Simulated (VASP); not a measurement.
# NiF (P6/mmm) in VASP: a series of runs, part 2 of 2

VASP 6.6.1. Earlier steps stand in the parts before.

## Step 3: Relaxation of cell and atoms, PBE, collinear spin, ferromagnetic start

This run uses another cell than the first one, of 11.51 Å³/atom.

INCAR

```
SYSTEM = NiF
PREC = Accurate
ENCUT = 600
EDIFF = 1E-7
ISMEAR = 0
SIGMA = 0.1
LREAL = .False.
LASPH = .True.
NELM = 200
ALGO = Normal
ISIF = 3
LWAVE = .False.
LCHARG = .False.
ISPIN = 2
MAGMOM = 0.83 0
LORBIT = 11
LMAXMIX = 4
GGA = PE
IBRION = 2
NSW = 90
EDIFFG = -0.04
GGA_COMPAT = .False.
NELMIN = 4
```

KPOINTS

```
Automatic mesh
0
Gamma
  6 6 6
  0 0 0
```

POSCAR

```
NiF
1.0
    2.6950608953      0.0000000000      0.0000000000
   -1.3475304477      2.3339912001      0.0000000000
    0.0000000000      0.0000000000      3.6589826240
Ni F
1 1
Direct
    0.0000000000      0.0000000000      0.0000000000
    0.0000000000      0.0000000000      0.5000000000
```

Potentials or basis: VASP PAW PBE potentials, release 64 (Ni, F).

Started as:

```
$ cat potpaw_PBE.64/Ni/POTCAR potpaw_PBE.64/F/POTCAR > POTCAR
$ mpirun -np 1 vasp_std > vasp.out
```

OUTCAR:

```text
SYSTEM = NiF
   PREC = Accurate
   ENCUT = 600
   EDIFF = 1E-7
   ISMEAR = 0
   LREAL = .False.
   LASPH = .True.
   NELM = 200
   ISIF = 3
   ISPIN = 2
   LORBIT = 11
   GGA = PE
   IBRION = 2
   NSW = 90
   EDIFFG = -0.04
   NELMIN = 4

 ion  position               nearest neighbor table
   1  0.000  0.000  0.000-   2 1.83   2 1.83
   2  0.000  0.000  0.500-   1 1.83   1 1.83

  LATTYP: Found a hexagonal cell.
 ALAT       =     2.6950608953
 C/A-ratio  =     1.3576623186

  Lattice vectors:

 A1 = (   2.6950608953,   0.0000000000,   0.0000000000)
 A2 = (  -1.3475304477,   2.3339912001,   0.0000000000)
 A3 = (   0.0000000000,   0.0000000000,   3.6589826240)

Analysis of symmetry for initial positions (statically):
=====================================================================
 Subroutine PRICEL returns:
 Original cell was already a primitive cell.

 Routine SETGRP: Setting up the symmetry group for a
 hexagonal supercell.

 Subroutine GETGRP returns: Found 24 space group operations
 (whereof 24 operations were pure point group operations)
 out of a pool of 24 trial point group operations.

The static configuration has the point symmetry D_6h.

Analysis of symmetry for dynamics (positions and initial velocities):
=====================================================================
 Subroutine PRICEL returns:
 Original cell was already a primitive cell.

 Routine SETGRP: Setting up the symmetry group for a
 hexagonal supercell.

 Subroutine GETGRP returns: Found 24 space group operations
 (whereof 24 operations were pure point group operations)
 out of a pool of 24 trial point group operations.

The dynamic configuration has the point symmetry D_6h.

Analysis of structural, dynamic, and magnetic symmetry:
=====================================================================
 Subroutine PRICEL returns:
 Original cell was already a primitive cell.

 Routine SETGRP: Setting up the symmetry group for a
 hexagonal supercell.

 Subroutine GETGRP returns: Found 24 space group operations
 (whereof 24 operations were pure point group operations)
 out of a pool of 24 trial point group operations.

[... 151 lines left out ...]

------------------------ aborting loop because EDIFF is reached ----------------------------------------

  FORCE on cell =-STRESS in cart. coord.  units (eV):
  Direction    XX          YY          ZZ          XY          YZ          ZX
  --------------------------------------------------------------------------------------
  -------------------------------------------------------------------------------------
  Total       -0.2208112     -0.2208112     -0.1055354      0.0000000      0.0000000     -0.0000000
  in kB      -15.3710523    -15.3710523     -7.3465033      0.0000000      0.0000000     -0.0000000
  external PRESSURE =     -12.6962026 kB  Pullay stress =       0.0000000 kB
[... 131 lines left out ...]
--------------------------------------- Ionic step        5  -------------------------------------------

 number of electron      16.9999995 magnetization       0.5278502

 Free energy of the ion-electron system (eV)
  ---------------------------------------------------
  ext. energy  EPLUGINS =         0.00000000
  ---------------------------------------------------
  free energy    TOTEN  =        -8.93956738 eV

  energy without entropy =       -8.92512462  energy(sigma->0) =       -8.93234600

 E-fermi :   4.3094     XC(G=0): -11.2488

 val. band max:        4.2947106198   @ k =   0.1667   0.0000   0.3333
 cond. band min:       4.3309596071   @ k =   0.0000   0.0000   0.3333
 fundamental gap:      0.0362489873
 Fermi energy:         4.3093981235

 spin component 1

 k-point     1 :       0.0000    0.0000    0.0000
  band No.  band energies     occupation
      1     -19.8160      1.00000
      2      -2.2903      1.00000
      3      -0.1026      1.00000
      4       1.1268      1.00000
      5       1.1268      1.00000
      6       2.7959      1.00000
      7       2.7959      1.00000
      8       3.2586      1.00000
      9       3.2586      1.00000
     10       4.6921      0.00000
     11      15.1768      0.00000
     12      18.1004      0.00000
[... 333 lines left out ...]
      1     -19.1417      1.00000
      2      -3.6044      1.00000
      3      -1.5862      1.00000
      4       0.1640      1.00000
      5       1.5855      1.00000
      6       3.2292      1.00000
      7       3.6117      1.00000
      8       3.6626      1.00000
      9       3.9677      1.00000
     10       8.0677      0.00000
     11      14.6747      0.00000
     12      16.3101      0.00000

 [... further k-points ...]

 spin component 2

 k-point     1 :       0.0000    0.0000    0.0000
  band No.  band energies     occupation
      1     -19.7603      1.00000
      2      -2.2587      1.00000
      3       0.0747      1.00000
      4       1.1979      1.00000
      5       1.1979      1.00000
      6       3.3220      1.00000
      7       3.3220      1.00000
      8       3.7525      1.00000
      9       3.7525      1.00000
     10       5.2202      0.00000
     11      15.1101      0.00000
     12      18.1242      0.00000
[... 374 lines left out ...]
  FREE ENERGIE OF THE ION-ELECTRON SYSTEM (eV)
  ---------------------------------------------------
  free  energy   TOTEN  =        -8.9395673770 eV

  energy  without entropy=       -8.9251246163  energy(sigma->0) =       -8.93234600

 reached required accuracy - stopping structural energy minimisation

 total charge

# of ion       s       p       d       tot
------------------------------------------
    1        0.396   0.374   8.334   9.103
    2        1.729   4.358   0.000   6.087
--------------------------------------------------
tot          2.125   4.731   8.334  15.190

 magnetization (x)

# of ion       s       p       d       tot
------------------------------------------
    1       -0.012  -0.010   0.543   0.521
    2        0.002   0.027   0.000   0.028
--------------------------------------------------
tot         -0.010   0.016   0.543   0.549
```

OSZICAR:

```text
N       E                     dE             d eps       ncg     rms          rms(c)
DAV:   1     0.127728651843E+03    0.12773E+03   -0.94260E+03  1360   0.189E+03
DAV:   2    -0.268085372359E+00   -0.12800E+03   -0.11426E+03  1396   0.352E+02
[... 60 lines left out ...]
DAV:   5    -0.893956989886E+01    0.40137E-04   -0.61115E-05  1816   0.152E-01    0.296E-02
DAV:   6    -0.893956848909E+01    0.14098E-05   -0.11728E-05  1644   0.642E-02    0.163E-02
DAV:   7    -0.893956801147E+01    0.47761E-06   -0.11838E-06  1712   0.173E-02    0.737E-03
DAV:   8    -0.893956766525E+01    0.34622E-06   -0.23358E-07  1252   0.124E-02    0.211E-03
DAV:   9    -0.893956747084E+01    0.19441E-06   -0.17365E-07   896   0.672E-03    0.112E-03
DAV:  10    -0.893956737697E+01    0.93868E-07   -0.18641E-08   672   0.287E-03
   5 F= -.89395674E+01 E0= -.89323460E+01  d E =-.532363E-03  mag=     0.5279
```

It took 74 s on 1 thread of Intel Xeon 8481C, shared host; peak memory 0.17 GiB.

What came out:

```
Free energy                                           : -8.9396 eV
Relaxed volume                                        : 11.27 Å³/atom
Relaxed cell                                          : a = 2.668 Å, b = 2.668 Å, c = 3.656 Å, α = 90.00°, β = 90.00°, γ = 120.00°
Space group after relaxing (to 0.1 Å)                 : P6/mmm (No. 191)
Energy gained by relaxing                             : 1.1 meV/atom
Ionic steps                                           : 5
Pressure after relaxing                               : 0.0 GPa
Net moment                                            : 0.53 μB per cell
Site moments                                          : Ni +0.52; F +0.03 μB
Valence electrons inside the program's atomic spheres : Ni 9.10; F 6.09
```

Step by step:
| step | energy change (eV) | largest force (eV/Å) | pressure (GPa) | volume (Å³) |
| --- | --- | --- | --- | --- |
| 1 | 0.0000 | 0.0000 | -1.27 | 23.02 |
| 2 | -0.0016 | 0.0000 | -0.07 | 22.71 |
| 3 | -0.0017 | 0.0000 | 0.33 | 22.61 |
| 4 | -0.0021 | 0.0000 | -0.12 | 22.49 |
| 5 | -0.0023 | 0.0000 | 0.02 | 22.54 |

Final structure:
```yaml
crystal:
  lattice:
    - [2.66782, 0.00000, 0.00000]
    - [-1.33391, 2.31040, 0.00000]
    - [0.00000, 0.00000, 3.65609]
  atoms:
    - { symbol: Ni, position: [0.00000, 0.00000, 0.00000] }
    - { symbol: F, position: [0.00000, 0.00000, 0.50000] }
```

Levels at points of the mesh, in eV from the Fermi level:
Spin up:
```
           k point  band 6  band 7  band 8  band 9  band 10  band 11  band 12
(0.00, 0.00, 0.00)   -1.51   -1.51   -1.05   -1.05     0.38    10.87    13.79
(0.50, 0.00, 0.00)   -2.15   -1.25   -0.82   -0.33     4.12     7.24    15.16
(0.00, 0.00, 0.50)   -1.50   -1.50   -0.25   -0.25     4.39     6.24    20.30
(0.50, 0.00, 0.50)   -0.84   -0.37   -0.33    0.71     2.70     9.61    12.62
```
Spin down:
| k point | band 6 | band 7 | band 8 | band 9 | band 10 | band 11 |
| --- | --- | --- | --- | --- | --- | --- |
| (0.00, 0.00, 0.00) | -0.99 | -0.99 | -0.56 | -0.56 | 0.91 | 10.80 |
| (0.50, 0.00, 0.00) | -1.73 | -0.76 | -0.05 | 0.26 | 4.04 | 7.39 |
| (0.00, 0.00, 0.50) | -0.98 | -0.98 | 0.19 | 0.19 | 4.76 | 6.20 |
| (0.50, 0.00, 0.50) | -0.42 | 0.06 | 0.26 | 1.38 | 2.60 | 9.75 |

Caveat: the k points lie up to 0.45 Å⁻¹ apart in the final cell; a cell with one magnetic atom can't hold antiferromagnetic order, which such compounds often take; semilocal functionals often make such compounds metallic where correlation or magnetic order opens a gap, which also shifts bond lengths.
